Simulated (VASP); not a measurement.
**SnGeTe3: single point with PBE**

Crystal: SnGeTe3.

```
CELL_PARAMETERS angstrom
3.38163 1.95239 4.22586
-3.38163 1.95239 4.22586
0.00000 -3.90477 4.22586
ATOMIC_POSITIONS crystal
Sn 0.00000 0.00000 0.00000
Ge 0.50000 0.50000 0.50000
Te 0.00000 0.50000 0.50000
Te 0.50000 0.00000 0.50000
Te 0.50000 0.50000 0.00000
```

The cell was generated, and may not be a known phase.

| Item | Value |
| --- | --- |
| Program | VASP 6.6.1 |
| Task | single point |
| Functional | PBE |
| Potentials or basis | VASP PAW PBE potentials, release 64 (Sn_d, Ge_d, Te) |
| Cutoff | 500 eV |
| k mesh | 3 × 3 × 3 |
| Occupations | gaussian, width 0.2 eV |
| Spin | no spin polarisation |
| Dipole correction | no |
| Further INCAR settings | ALGO = Normal; EDIFF = 1e-06; NBANDS = 31 |

- Pressure: 0.1 GPa
- Band gap on the k mesh: zero (bands 23 and 24 overlap by 1.11 eV)

Stress tensor (GPa, compression positive):
```
-0.03  0.00  0.00
 0.00 -0.03  0.00
 0.00  0.00  0.26
```

Levels at points of the mesh, in eV from the Fermi level:
| k point | band 19 | band 20 | band 21 | band 22 | band 23 | band 24 | band 25 | band 26 | band 27 | band 28 |
| --- | --- | --- | --- | --- | --- | --- | --- | --- | --- | --- |
| (0.00, 0.00, 0.00) | -2.73 | -2.73 | -2.73 | 0.55 | 0.60 | 0.90 | 0.90 | 3.25 | 3.33 | 3.33 |

Wall time 46 s on 1 thread of Intel Xeon 8481C (shared host), peak memory 0.26 GiB.

Caveat: the k points lie up to 0.39 Å⁻¹ apart, too coarse for converged energies and pressures of a metal; spin-orbit coupling is left out, which moves the levels of the heavy elements.
